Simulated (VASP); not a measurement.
# Be2CdSe3 (P-6m2) in VASP: relaxation of cell and atoms with PBE

Aim: the relaxation of cell and atoms of Be2CdSe3 with PBE.

All numbers are computed with VASP 6.6.1; they aren't measurements. Logs are shortened: lines on timing, memory, paths and dates and some standing lists are left out, and cuts for length are marked.

### Step 1. The cell of the first run

It takes space group P-6m2 (No. 187, hexagonal). The conventional cell has a = 4.185 Å, b = 4.185 Å, c = 8.791 Å, α = 90.00°, β = 90.00°, γ = 120.00°. Be (site symmetry 3m) has 3 Cd at 3.25 Å and 9 Se at 3.25 to 3.28 Å and 8 Be at 4.19 to 4.43 Å within 4.5 Å. Cd (site symmetry -6m2) has 3 Se at 2.42 Å and 6 Be at 3.25 Å within 3.3 Å. Within 3.3 Å of Se (site symmetry -6m2) lie 3 Se at 2.42 Å and 6 Be at 3.28 Å. Within 3.3 Å of Se (site symmetry -6m2) lie 3 Cd at 2.42 Å and 6 Be at 3.25 Å. Within 3.3 Å of Se (site symmetry -6m2) lie 3 Se at 2.42 Å and 6 Be at 3.28 Å.

The cell was generated, and may not be a known phase.

### Step 2. Relaxation of cell and atoms, PBE

File INCAR:

```
  PREC = Accurate
  ENCUT = 600
  EDIFF = 1E-7
  ISMEAR = 0
  SIGMA = 0.15
  LREAL = False
  LASPH = True
  NELM = 120
  ALGO = Normal
  ISIF = 3
  LWAVE = False
  LCHARG = False
  GGA = PE
  IBRION = 2
  NSW = 36
  EDIFFG = -0.08
  GGA_COMPAT = False
  NELMIN = 4
```

File KPOINTS:

```
regular mesh
0
Gamma
  3 3 2
```

File POSCAR:

```
Be2CdSe3
1.0
    4.1853956000      0.0000000000      0.0000000000
   -2.0926978000      3.6246589200      0.0000000000
    0.0000000000      0.0000000000      8.7910569300
Be Cd Se
2 1 3
Direct
    0.6666666700      0.3333333300      0.2478670000
    0.6666666700      0.3333333300      0.7521330000
    0.0000000000      0.0000000000      0.0000000000
    0.0000000000      0.0000000000      0.5000000000
    0.3333333300      0.6666666700      0.0000000000
    0.3333333300      0.6666666700      0.5000000000
```

Potentials or basis: VASP PAW PBE potentials, release 64 (Be, Cd, Se).

The run is started by

```console
cat potpaw_PBE.64/Be/POTCAR potpaw_PBE.64/Cd/POTCAR potpaw_PBE.64/Se/POTCAR > POTCAR
mpirun -np 1 vasp_std > vasp.out
```

OUTCAR:

```text
PREC = Accurate
   ENCUT = 600
   EDIFF = 1E-7
   ISMEAR = 0
   LREAL = False
   LASPH = True
   NELM = 120
   ISIF = 3
   GGA = PE
   IBRION = 2
   NSW = 36
   EDIFFG = -0.08
   NELMIN = 4

 ion  position               nearest neighbor table
   1  0.667  0.333  0.248-
   2  0.667  0.333  0.752-
   3  0.000  0.000  0.000-   5 2.42   5 2.42   5 2.42
   4  0.000  0.000  0.500-   6 2.42   6 2.42   6 2.42
   5  0.333  0.667  0.000-   3 2.42   3 2.42   3 2.42
   6  0.333  0.667  0.500-   4 2.42   4 2.42   4 2.42

  LATTYP: Found a hexagonal cell.
 ALAT       =     4.1853956000
 C/A-ratio  =     2.1004124270

  Lattice vectors:

 A1 = (   4.1853956000,   0.0000000000,   0.0000000000)
 A2 = (  -2.0926978000,   3.6246589200,   0.0000000000)
 A3 = (   0.0000000000,   0.0000000000,   8.7910569300)

Analysis of symmetry for initial positions (statically):
=====================================================================
 Subroutine PRICEL returns:
 Original cell was already a primitive cell.

 Routine SETGRP: Setting up the symmetry group for a
 hexagonal supercell.

 Subroutine GETGRP returns: Found 12 space group operations
 (whereof 12 operations were pure point group operations)
 out of a pool of 24 trial point group operations.

The static configuration has the point symmetry D_3h.

Analysis of symmetry for dynamics (positions and initial velocities):
=====================================================================
 Subroutine PRICEL returns:
 Original cell was already a primitive cell.

 Routine SETGRP: Setting up the symmetry group for a
 hexagonal supercell.

 Subroutine GETGRP returns: Found 12 space group operations
 (whereof 12 operations were pure point group operations)
 out of a pool of 24 trial point group operations.

The dynamic configuration has the point symmetry D_3h.

 Subroutine INISYM returns: Found 12 space group operations
 (whereof 12 operations are pure point group operations),
 and found     1 'primitive' translations

----------------------------------------------------------------------------------------

                                     Primitive cell

  volume of cell :     133.3659

  direct lattice vectors                    reciprocal lattice vectors
     4.185395600  0.000000000  0.000000000     0.238926041  0.137944014  0.000000000
    -2.092697800  3.624658920  0.000000000     0.000000000  0.275888028  0.000000000
     0.000000000  0.000000000  8.791056930     0.000000000  0.000000000  0.113751965

  length of vectors
     4.185395600  4.185395605  8.791056930     0.275888028  0.275888028  0.113751965

  position of ions in fractional coordinates (direct lattice)
     0.666666670  0.333333330  0.247867000
     0.666666670  0.333333330  0.752133000
     0.000000000  0.000000000  0.000000000
     0.000000000  0.000000000  0.500000000
     0.333333330  0.666666670  0.000000000
     0.333333330  0.666666670  0.500000000

  ion indices of the primitive-cell ions
   primitive index   ion index
                 1           1
                 2           2
                 3           3
                 4           4
                 5           5
                 6           6

----------------------------------------------------------------------------------------

 KPOINTS: regular mesh

Automatic generation of k-mesh.
 Grid dimensions read from file:
 generate k-points for:    3    3    2

 Generating k-lattice:

  Cartesian coordinates                     Fractional coordinates (reciprocal lattice)
     0.079642014  0.045981338  0.000000000     0.333333333  0.000000000  0.000000000
     0.000000000  0.091962676  0.000000000     0.000000000  0.333333333  0.000000000
     0.000000000  0.000000000  0.056875982     0.000000000  0.000000000  0.500000000

  Length of vectors
     0.091962676  0.091962676  0.056875982

  Shift w.r.t. Gamma in fractional coordinates (k-lattice)
     0.000000000  0.000000000  0.000000000

 Subroutine IBZKPT returns following result:
 ===========================================

 Found      6 irreducible k-points:

 Following reciprocal coordinates:
            Coordinates               Weight
  0.000000  0.000000  0.000000      1.000000
  0.333333  0.000000  0.000000      6.000000
  0.333333  0.333333  0.000000      2.000000
  0.000000  0.000000  0.500000      1.000000
  0.333333  0.000000  0.500000      6.000000
  0.333333  0.333333  0.500000      2.000000
   k-points           NKPTS =      6   k-points in BZ     NKDIM =      6   number of bands    NBANDS=     21
   number of dos      NEDOS =    301   number of ions     NIONS =      6
   total plane-waves  NPLWV =  90720
   dimension x,y,z NGX =    36 NGY =   36 NGZ =   70
   dimension x,y,z NGXF=    72 NGYF=   72 NGZF=  140
   ions per type =               2   1   3
   NGX,Y,Z   is equivalent  to a cutoff of  14.30, 14.30, 13.24 a.u.
   NGXF,Y,Z  is equivalent  to a cutoff of  28.60, 28.60, 26.48 a.u.
 SYSTEM =  unknown system
   PREC   = accura    normal or accurate (medium, high low for compatibility)
   ISTART =      0    job   : 0-new  1-cont  2-samecut
   ICHARG =      2    charge: 1-file 2-atom 10-const
   ISPIN  =      1    spin polarized calculation?
   LNONCOLLINEAR =      F non collinear calculations
   LSORBIT =      F    spin-orbit coupling
   LASPH  =      T    aspherical Exc in radial PAW
   ENCUT  =  600.0 eV  44.10 Ry    6.64 a.u.   8.36  8.36 17.56*2*pi/ulx,y,z
   NELM   =    120;   NELMIN=  4; NELMDL= -5     # of ELM steps
   EDIFF  = 0.1E-06   stopping-criterion for ELM
   LREAL  =      F    real-space projection
   EDIFFG = -.8E-01   stopping-criterion for IOM
   NSW    =     36    number of steps for IOM
   IBRION =      2    ionic relax: 0-MD 1-quasi-New 2-CG
   NFREE  =      1    steps in history (QN), initial steepest desc. (CG)
   ISIF   =      3    stress and relaxation
   ISYM   =      2    0-nonsym 1-usesym 2-fastsym
   POTIM  = 0.5000    time-step for ionic-motion
   TEBEG  =    0.0;   TEEND  =   0.0 temperature during run
   PSTRESS=    0.0 pullay stress
   NELECT =      34.0000    total number of electrons
   NUPDOWN=      -1.0000    fix difference up-down
   EMIN   =  10.00;   EMAX   =-10.00  energy-range for DOS
   EFERMI =   0.00;   METHOD = LEGACY
   ISMEAR =     0;   SIGMA  =   0.15  broadening in eV -4-tet -1-fermi 0-gaus
   EFERMI_NEDOS =   21; number of points for ismear=-14 and -15
   IALGO  =     38    algorithm
   IMIX   =      4    mixing-type and parameters
     AMIX     =   0.40;   BMIX     =  1.00
     AMIX_MAG =   1.60;   BMIX_MAG =  1.00
  volume/ion in A,a.u.               =      22.23       150.00
  Fermi-wavevector in a.u.,A,eV,Ry     =   1.038053  1.961636 14.661014  1.077554
  Thomas-Fermi vector in A             =   2.172519
   LORBIT       =      0    0 simple, 1 ext, 2 COOP (PROOUT), +10 PAW based schemes
   GGA     = PE    functional components
   LHFCALC =     F    Hartree Fock is set to
   AEXX    =    0.0000 exact exchange contribution
   IVDW    =     0    specifies the selected vdW correction
   LEPSILON=     F    determine dielectric tensor
   LRPA    =     F    only Hartree local field effects (RPA)
 conjugate gradient relaxation of ions
 non-spin polarized calculation
 Gauss-broadening in eV      SIGMA  =   0.15
  energy-cutoff  :      600.00
  volume of cell :      133.37
 maximum number of plane-waves:      4481
 NGX is ok and might be reduce to    36

--------------------------------------- Ionic step        1  -------------------------------------------

 number of electron      34.0000004 magnetization

 Free energy of the ion-electron system (eV)
  ---------------------------------------------------
  ext. energy  EPLUGINS =         0.00000000
  ---------------------------------------------------
  free energy    TOTEN  =       -11.58414803 eV

  energy without entropy =      -11.54463588  energy(sigma->0) =      -11.56439196

------------------------ aborting loop because EDIFF is reached ----------------------------------------

  FORCE on cell =-STRESS in cart. coord.  units (eV):
  Direction    XX          YY          ZZ          XY          YZ          ZX
  --------------------------------------------------------------------------------------
  -------------------------------------------------------------------------------------
  Total       15.7564168     15.7564168     -4.1286355      0.0000000     -0.0000000     -0.0000000
  in kB      189.2880908    189.2880914    -49.5989380      0.0000000     -0.0000000     -0.0000000
  external PRESSURE =     109.6590814 kB  Pullay stress =       0.0000000 kB
[... 101 lines left out ...]
  FREE ENERGIE OF THE ION-ELECTRON SYSTEM (eV)
  ---------------------------------------------------
  free  energy   TOTEN  =       -13.0297596112 eV

  energy  without entropy=      -12.9784667408  energy(sigma->0) =      -13.00411318

 E-fermi :   5.8483     XC(G=0): -10.7339

 val. band max:        5.7674056234   @ k =   0.3333   0.0000   0.0000
 cond. band min:       5.9248218550   @ k =   0.3333   0.0000   0.5000
 fundamental gap:      0.1574162316
 Fermi energy:         5.8483449328

 k-point     1 :       0.0000    0.0000    0.0000
  band No.  band energies     occupation
      1     -10.5453      2.00000
      2      -7.8185      2.00000
      3      -5.1132      2.00000
      4      -3.5305      2.00000
      5      -3.5305      2.00000
      6      -3.2927      2.00000
[... 133 lines left out ...]
     20       8.3941      0.00000
     21       9.1378      0.00000

 E-fermi :   4.1784     XC(G=0): -10.0092

 val. band max:        4.1422238787   @ k =   0.3333   0.0000   0.5000
 cond. band min:       4.1855776668   @ k =   0.3333   0.0000   0.5000
 fundamental gap:      0.0433537881
 Fermi energy:         4.1784363382

 k-point     1 :       0.0000    0.0000    0.0000
  band No.  band energies     occupation
      1     -10.9801      2.00000
      2      -8.8015      2.00000
      3      -6.8974      2.00000
      4      -4.5110      2.00000
      5      -4.5110      2.00000
      6      -4.3657      2.00000
[... 133 lines left out ...]
     20       6.1839      0.00000
     21       7.3736      0.00000

[... ionic steps 4 to 29 ...]

--------------------------------------- Ionic step       30  -------------------------------------------

 number of electron      34.0000007 magnetization

------------------------ aborting loop because EDIFF is reached ----------------------------------------
[... 75 lines left out ...]
--------------------------------------- Ionic step       32  -------------------------------------------

 number of electron      34.0000007 magnetization

 Free energy of the ion-electron system (eV)
  ---------------------------------------------------
  ext. energy  EPLUGINS =         0.00000000
  ---------------------------------------------------
  free energy    TOTEN  =       -15.38260896 eV

  energy without entropy =      -15.28939294  energy(sigma->0) =      -15.33600095

 E-fermi :   4.1509     XC(G=0):  -9.9850

 val. band max:        4.1322405645   @ k =   0.3333   0.0000   0.5000
 cond. band min:       4.1567408868   @ k =   0.3333   0.0000   0.5000
 fundamental gap:      0.0245003224
 Fermi energy:         4.1509227924

 k-point     1 :       0.0000    0.0000    0.0000
  band No.  band energies     occupation
      1     -11.0701      2.00000
      2      -8.9093      2.00000
      3      -6.9928      2.00000
      4      -4.5321      2.00000
      5      -4.5321      2.00000
      6      -4.3423      2.00000
[... 166 lines left out ...]
  FREE ENERGIE OF THE ION-ELECTRON SYSTEM (eV)
  ---------------------------------------------------
  free  energy   TOTEN  =       -15.3826089635 eV

  energy  without entropy=      -15.2893929430  energy(sigma->0) =      -15.33600095

 reached required accuracy - stopping structural energy minimisation
```

It took 11 min on 1 thread of Intel Xeon 8481C, shared host; peak memory 0.32 GiB.

Results:

```
Free energy                           : -15.3826 eV
Relaxed volume                        : 19.21 Å³/atom
Relaxed cell                          : a = 4.849 Å, b = 4.849 Å, c = 5.661 Å, α = 90.00°, β = 90.00°, γ = 120.00°
Space group after relaxing (to 0.1 Å) : P-6m2 (No. 187)
Pressure after relaxing               : -0.4 GPa
Largest force after relaxing          : 0.074 eV/Å
Band gap on the k mesh                : zero (bands 17 and 18 overlap by 1.81 eV)
```

Forces in eV/Å, atoms in the order of the input:
```
Be   0.000  0.000  0.074
Be   0.000  0.000 -0.074
Cd   0.000  0.000  0.000
Se   0.000  0.000  0.000
Se   0.000  0.000  0.000
Se   0.000  0.000  0.000
```

Final structure:
```
CELL_PARAMETERS angstrom
4.84878 0.00000 0.00000
-2.42439 4.19917 0.00000
0.00000 0.00000 5.66094
ATOMIC_POSITIONS crystal
Be 0.66667 0.33333 0.30762
Be 0.66667 0.33333 0.69238
Cd 0.00000 0.00000 0.00000
Se 0.00000 0.00000 0.50000
Se 0.33333 0.66667 0.00000
Se 0.33333 0.66667 0.50000
```

Levels at points of the mesh, in eV from the Fermi level:
```
           k point  band 15  band 16  band 17  band 18  band 19  band 20
(0.00, 0.00, 0.00)    -2.57    -1.56    -1.56    -1.30     2.21     2.87
(0.00, 0.00, 0.50)    -2.22    -2.22    -1.90    -1.83     0.09     1.58
```

Caveat: the k points lie up to 0.55 Å⁻¹ apart in the final cell, too coarse for converged energies and pressures of a metal; a cell axis changed by over 15 % at a fixed basis, so the end point is rough; the relaxation stopped at a loose force limit of 0.08 eV/Å, so its end isn't a converged minimum.

The gap in the log of VASP goes by the Fermi energy; the results here count the filled bands.